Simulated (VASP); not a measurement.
# LaNbO in VASP: notebook

LaNbO is run at these levels: PBE; tasks: single point.

Program: VASP 6.6.1. These are calculated values, not measurements. Logs are shortened: lines on timing, memory, paths and dates and some standing lists are left out, and cuts for length are marked.

## Step 1: The cell of the first run

Symmetry: P4/mmm, No. 123, tetragonal system. Conventional cell: a = 3.685 Å, b = 3.685 Å, c = 4.156 Å, α = 90.00°, β = 90.00°, γ = 90.00°. La (site symmetry 4/mmm) has 4 O at 2.61 Å and 8 Nb at 3.33 Å within 3.4 Å. Within 2.8 Å of Nb (site symmetry 4/mmm) lie 2 O at 2.08 Å. O (site symmetry 4/mmm) has 2 Nb at 2.08 Å and 4 La at 2.61 Å within 2.8 Å.

The cell was generated, and may not be a known phase.

## Step 2: Single point, PBE

Input file INCAR:

```
PREC = Accurate ; ENCUT = 600
EDIFF = 1E-6 ; ISMEAR = 0
SIGMA = 0.1 ; LREAL = F
LASPH = T ; NELM = 200
ALGO = Normal ; ISIF = 2
LWAVE = F ; LCHARG = F
GGA = PE ; NBANDS = 22
GGA_COMPAT = F ; LMAXMIX = 6
```

Input file KPOINTS:

```
regular mesh
0
Gamma
  6 6 4
```

Input file POSCAR:

```
LaNbO
1.0
    3.6853610520      0.0000000000      0.0000000000
    0.0000000000      3.6853610520      0.0000000000
    0.0000000000      0.0000000000      4.1564502129
La Nb O
1 1 1
Direct
    0.5000000000      0.5000000000      0.5000000000
    0.0000000000      0.0000000000      0.0000000000
    0.0000000000      0.0000000000      0.5000000000
```

Potentials or basis: VASP PAW PBE potentials, release 64 (La, Nb_sv, O).

On the command line:

```sh
$ cat potpaw_PBE.64/La/POTCAR potpaw_PBE.64/Nb_sv/POTCAR potpaw_PBE.64/O/POTCAR > POTCAR
$ mpirun -np 1 vasp_std > vasp.out
```

OUTCAR:

```text
PREC = Accurate
   ENCUT = 600
   EDIFF = 1E-6
   ISMEAR = 0
   LREAL = F
   LASPH = T
   NELM = 200
   ISIF = 2
   GGA = PE

 ion  position               nearest neighbor table
   1  0.500  0.500  0.500-   3 2.61   3 2.61   3 2.61   3 2.61   2 3.33   2 3.33   2 3.33   2 3.33
                             2 3.33   2 3.33   2 3.33   2 3.33
   2  0.000  0.000  0.000-   3 2.08   3 2.08   1 3.33   1 3.33   1 3.33   1 3.33   1 3.33   1 3.33
                             1 3.33   1 3.33
   3  0.000  0.000  0.500-   2 2.08   2 2.08   1 2.61   1 2.61   1 2.61   1 2.61

  LATTYP: Found a simple tetragonal cell.
 ALAT       =     3.6853610520
 C/A-ratio  =     1.1278271394

  Lattice vectors:

 A1 = (   3.6853610520,   0.0000000000,   0.0000000000)
 A2 = (   0.0000000000,   3.6853610520,   0.0000000000)
 A3 = (   0.0000000000,   0.0000000000,   4.1564502129)

Analysis of symmetry for initial positions (statically):
=====================================================================
 Subroutine PRICEL returns:
 Original cell was already a primitive cell.

 Routine SETGRP: Setting up the symmetry group for a
 simple tetragonal supercell.

 Subroutine GETGRP returns: Found 16 space group operations
 (whereof 16 operations were pure point group operations)
 out of a pool of 16 trial point group operations.

The static configuration has the point symmetry D_4h.

Analysis of symmetry for dynamics (positions and initial velocities):
=====================================================================
 Subroutine PRICEL returns:
 Original cell was already a primitive cell.

 Routine SETGRP: Setting up the symmetry group for a
 simple tetragonal supercell.

 Subroutine GETGRP returns: Found 16 space group operations
 (whereof 16 operations were pure point group operations)
 out of a pool of 16 trial point group operations.

The dynamic configuration has the point symmetry D_4h.

 Subroutine INISYM returns: Found 16 space group operations
 (whereof 16 operations are pure point group operations),
 and found     1 'primitive' translations

----------------------------------------------------------------------------------------

                                     Primitive cell

  volume of cell :      56.4524

  direct lattice vectors                    reciprocal lattice vectors
     3.685361052  0.000000000  0.000000000     0.271343835  0.000000000  0.000000000
     0.000000000  3.685361052  0.000000000     0.000000000  0.271343835  0.000000000
     0.000000000  0.000000000  4.156450213     0.000000000  0.000000000  0.240589914

  length of vectors
     3.685361052  3.685361052  4.156450213     0.271343835  0.271343835  0.240589914

  position of ions in fractional coordinates (direct lattice)
     0.500000000  0.500000000  0.500000000
     0.000000000  0.000000000  0.000000000
     0.000000000  0.000000000  0.500000000

  ion indices of the primitive-cell ions
   primitive index   ion index
                 1           1
                 2           2
                 3           3

----------------------------------------------------------------------------------------

 KPOINTS: regular mesh

Automatic generation of k-mesh.
 Grid dimensions read from file:
 generate k-points for:    6    6    4

 Generating k-lattice:

  Cartesian coordinates                     Fractional coordinates (reciprocal lattice)
     0.045223972  0.000000000  0.000000000     0.166666667  0.000000000  0.000000000
     0.000000000  0.045223972  0.000000000     0.000000000  0.166666667  0.000000000
     0.000000000  0.000000000  0.060147479     0.000000000  0.000000000  0.250000000

  Length of vectors
     0.045223972  0.045223972  0.060147479

  Shift w.r.t. Gamma in fractional coordinates (k-lattice)
     0.000000000  0.000000000  0.000000000

 Subroutine IBZKPT returns following result:
 ===========================================

 Found     30 irreducible k-points:

 Following reciprocal coordinates:
            Coordinates               Weight
  0.000000  0.000000  0.000000      1.000000
  0.166667  0.000000  0.000000      4.000000
  0.333333  0.000000  0.000000      4.000000
  0.500000  0.000000  0.000000      2.000000
  0.166667  0.166667  0.000000      4.000000
  0.333333  0.166667  0.000000      8.000000
[... 16 lines left out ...]
  0.333333  0.000000  0.500000      4.000000
  0.500000  0.000000  0.500000      2.000000
 [... further k-points ...]
   k-points           NKPTS =     30   k-points in BZ     NKDIM =     30   number of bands    NBANDS=     22
   number of dos      NEDOS =    301   number of ions     NIONS =      3
   total plane-waves  NPLWV =  32400
   dimension x,y,z NGX =    30 NGY =   30 NGZ =   36
   dimension x,y,z NGXF=    60 NGYF=   60 NGZF=   72
   ions per type =               1   1   1
   NGX,Y,Z   is equivalent  to a cutoff of  13.53, 13.53, 14.40 a.u.
   NGXF,Y,Z  is equivalent  to a cutoff of  27.07, 27.07, 28.80 a.u.
 SYSTEM =  unknown system
   PREC   = accura    normal or accurate (medium, high low for compatibility)
   ISTART =      0    job   : 0-new  1-cont  2-samecut
   ICHARG =      2    charge: 1-file 2-atom 10-const
   ISPIN  =      1    spin polarized calculation?
   LNONCOLLINEAR =      F non collinear calculations
   LSORBIT =      F    spin-orbit coupling
   LASPH  =      T    aspherical Exc in radial PAW
   ENCUT  =  600.0 eV  44.10 Ry    6.64 a.u.   7.36  7.36  8.30*2*pi/ulx,y,z
   NELM   =    200;   NELMIN=  2; NELMDL= -5     # of ELM steps
   EDIFF  = 0.1E-05   stopping-criterion for ELM
   LREAL  =      F    real-space projection
   EDIFFG = 0.1E-04   stopping-criterion for IOM
   NSW    =      0    number of steps for IOM
   IBRION =     -1    ionic relax: 0-MD 1-quasi-New 2-CG
   NFREE  =      0    steps in history (QN), initial steepest desc. (CG)
   ISIF   =      2    stress and relaxation
   ISYM   =      2    0-nonsym 1-usesym 2-fastsym
   POTIM  = 0.5000    time-step for ionic-motion
   TEBEG  =    0.0;   TEEND  =   0.0 temperature during run
   PSTRESS=    0.0 pullay stress
   NELECT =      30.0000    total number of electrons
   NUPDOWN=      -1.0000    fix difference up-down
   EMIN   =  10.00;   EMAX   =-10.00  energy-range for DOS
   EFERMI =   0.00;   METHOD = LEGACY
   ISMEAR =     0;   SIGMA  =   0.10  broadening in eV -4-tet -1-fermi 0-gaus
   EFERMI_NEDOS =   21; number of points for ismear=-14 and -15
   IALGO  =     38    algorithm
   IMIX   =      4    mixing-type and parameters
     AMIX     =   0.40;   BMIX     =  1.00
     AMIX_MAG =   1.60;   BMIX_MAG =  1.00
  volume/ion in A,a.u.               =      18.82       126.99
  Fermi-wavevector in a.u.,A,eV,Ry     =   1.326033  2.505839 23.923991  1.758364
  Thomas-Fermi vector in A             =   2.455450
   LORBIT       =      0    0 simple, 1 ext, 2 COOP (PROOUT), +10 PAW based schemes
   GGA     = PE    functional components
   LHFCALC =     F    Hartree Fock is set to
   AEXX    =    0.0000 exact exchange contribution
   IVDW    =     0    specifies the selected vdW correction
   LEPSILON=     F    determine dielectric tensor
   LRPA    =     F    only Hartree local field effects (RPA)
 non-spin polarized calculation
 Gauss-broadening in eV      SIGMA  =   0.10
  energy-cutoff  :      600.00
  volume of cell :       56.45
 maximum number of plane-waves:      1905
 NGX is ok and might be reduce to    30

 number of electron      29.9999997 magnetization

 Free energy of the ion-electron system (eV)
  ---------------------------------------------------
  ext. energy  EPLUGINS =         0.00000000
  ---------------------------------------------------
  free energy    TOTEN  =       -24.44822058 eV

  energy without entropy =      -24.42990101  energy(sigma->0) =      -24.43906080

 E-fermi :   9.9832     XC(G=0): -11.1875

 val. band max:        9.9638235447   @ k =   0.1667   0.1667   0.2500
 cond. band min:       9.9969409050   @ k =   0.5000   0.3333   0.5000
 fundamental gap:      0.0331173603
 Fermi energy:         9.9832273941

 k-point     1 :       0.0000    0.0000    0.0000
  band No.  band energies     occupation
      1     -45.4082      2.00000
      2     -22.4413      2.00000
      3     -21.7960      2.00000
      4     -21.3347      2.00000
      5     -21.3347      2.00000
      6     -10.5716      2.00000
[... 14 lines left out ...]
     21      12.5516      0.00000
     22      12.5568      0.00000

 k-point     2 :       0.1667    0.0000    0.0000
  band No.  band energies     occupation
      1     -45.4072      2.00000
      2     -22.4255      2.00000
      3     -21.7935      2.00000
      4     -21.3380      2.00000
      5     -21.3327      2.00000
      6     -10.7427      2.00000
[... 14 lines left out ...]
     21      12.6195      0.00000
     22      12.6604      0.00000

 k-point     3 :       0.3333    0.0000    0.0000
  band No.  band energies     occupation
      1     -45.4052      2.00000
      2     -22.3961      2.00000
      3     -21.7886      2.00000
      4     -21.3410      2.00000
      5     -21.3288      2.00000
      6     -11.0701      2.00000
[... 14 lines left out ...]
     21      12.7167      0.00000
     22      12.7261      0.00000

 k-point     4 :       0.5000    0.0000    0.0000
  band No.  band energies     occupation
      1     -45.4041      2.00000
      2     -22.3826      2.00000
      3     -21.7861      2.00000
      4     -21.3406      2.00000
      5     -21.3268      2.00000
      6     -11.2275      2.00000
[... 14 lines left out ...]
     21      12.6829      0.00000
     22      12.7568      0.00000

 k-point     5 :       0.1667    0.1667    0.0000
  band No.  band energies     occupation
      1     -45.4062      2.00000
      2     -22.4051      2.00000
      3     -21.7912      2.00000
      4     -21.3524      2.00000
      5     -21.3273      2.00000
      6     -10.8287      2.00000
[... 14 lines left out ...]
     21      12.5986      0.00000
     22      12.7639      0.00000

 k-point     6 :       0.3333    0.1667    0.0000
  band No.  band energies     occupation
      1     -45.4042      2.00000
      2     -22.3655      2.00000
      3     -21.7865      2.00000
      4     -21.3613      2.00000
      5     -21.3337      2.00000
      6     -11.0155      2.00000
[... 14 lines left out ...]
     21      12.6782      0.00000
     22      12.7684      0.00000

 k-point     7 :       0.5000    0.1667    0.0000
  band No.  band energies     occupation
      1     -45.4031      2.00000
      2     -22.3466      2.00000
      3     -21.7842      2.00000
      4     -21.3545      2.00000
      5     -21.3466      2.00000
      6     -11.1150      2.00000
[... 324 lines left out ...]
      6     -10.3112      2.00000
[... 14 lines left out ...]
     21      12.4034      0.00000
     22      12.7249      0.00000

 k-point    21 :       0.0000    0.0000    0.5000
  band No.  band energies     occupation
      1     -45.4062      2.00000
      2     -22.6094      2.00000
      3     -21.7285      2.00000
      4     -21.3293      2.00000
      5     -21.3293      2.00000
      6      -9.7578      2.00000
[... 14 lines left out ...]
     21      12.3191      0.00000
     22      12.4687      0.00000

 k-point    22 :       0.1667    0.0000    0.5000
  band No.  band energies     occupation
      1     -45.4052      2.00000
      2     -22.5501      2.00000
      3     -21.7649      2.00000
      4     -21.3493      2.00000
      5     -21.3276      2.00000
      6      -9.9437      2.00000
[... 14 lines left out ...]
     21      12.7526      0.00000
     22      12.8105      0.00000

 k-point    23 :       0.3333    0.0000    0.5000
  band No.  band energies     occupation
      1     -45.4032      2.00000
      2     -22.4057      2.00000
      3     -21.8633      2.00000
      4     -21.3892      2.00000
      5     -21.3242      2.00000
      6     -10.2882      2.00000
[... 14 lines left out ...]
     21      12.6777      0.00000
     22      12.7175      0.00000

 k-point    24 :       0.5000    0.0000    0.5000
  band No.  band energies     occupation
      1     -45.4022      2.00000
      2     -22.3040      2.00000
      3     -21.9417      2.00000
      4     -21.4090      2.00000
      5     -21.3225      2.00000
      6     -10.4496      2.00000
[... 14 lines left out ...]
     21      12.4264      0.00000
     22      12.7085      0.00000

 [... further k-points ...]

------------------------ aborting loop because EDIFF is reached ----------------------------------------

  FORCE on cell =-STRESS in cart. coord.  units (eV):
  Direction    XX          YY          ZZ          XY          YZ          ZX
  --------------------------------------------------------------------------------------
  -------------------------------------------------------------------------------------
  Total       -0.0273064     -0.0273064     -0.2810077      0.0000000      0.0000000      0.0000000
  in kB       -0.7749843     -0.7749843     -7.9752831      0.0000000      0.0000000      0.0000000
  external PRESSURE =      -3.1750839 kB  Pullay stress =       0.0000000 kB

 VOLUME and BASIS-vectors are now :
 -----------------------------------------------------------------------------
  energy-cutoff  :      600.00
  volume of cell :       56.45
      direct lattice vectors                 reciprocal lattice vectors
     3.685361052  0.000000000  0.000000000     0.271343835  0.000000000  0.000000000
     0.000000000  3.685361052  0.000000000     0.000000000  0.271343835  0.000000000
     0.000000000  0.000000000  4.156450213     0.000000000  0.000000000  0.240589914

 POSITION                                       TOTAL-FORCE (eV/Angst)
 -----------------------------------------------------------------------------------
      1.84268      1.84268      2.07823         0.000000      0.000000      0.000000
      0.00000      0.00000      0.00000         0.000000      0.000000      0.000000
      0.00000      0.00000      2.07823         0.000000      0.000000      0.000000
 -----------------------------------------------------------------------------------
    total drift:                               -0.000000     -0.000000     -0.000000

  FREE ENERGIE OF THE ION-ELECTRON SYSTEM (eV)
  ---------------------------------------------------
  free  energy   TOTEN  =       -24.4482205838 eV

  energy  without entropy=      -24.4299010107  energy(sigma->0) =      -24.43906080
```

Wall time 65 s (1 thread of AMD EPYC (Zen 3), shared host); peak memory 0.19 GiB.

Results:

```yaml
Free_energy: -24.4482 eV
Pressure: -0.3 GPa
Band_gap_on_the_k_mesh: zero (bands 15 and 16 overlap by 1.73 eV)
```

Caveat: the k points lie up to 0.38 Å⁻¹ apart, too coarse for converged energies and pressures of a metal; spin-orbit coupling is left out, which moves the levels of the heavy elements.

(Continued in part 2 of 2.)

The gap in the log of VASP goes by the Fermi energy; the results here count the filled bands.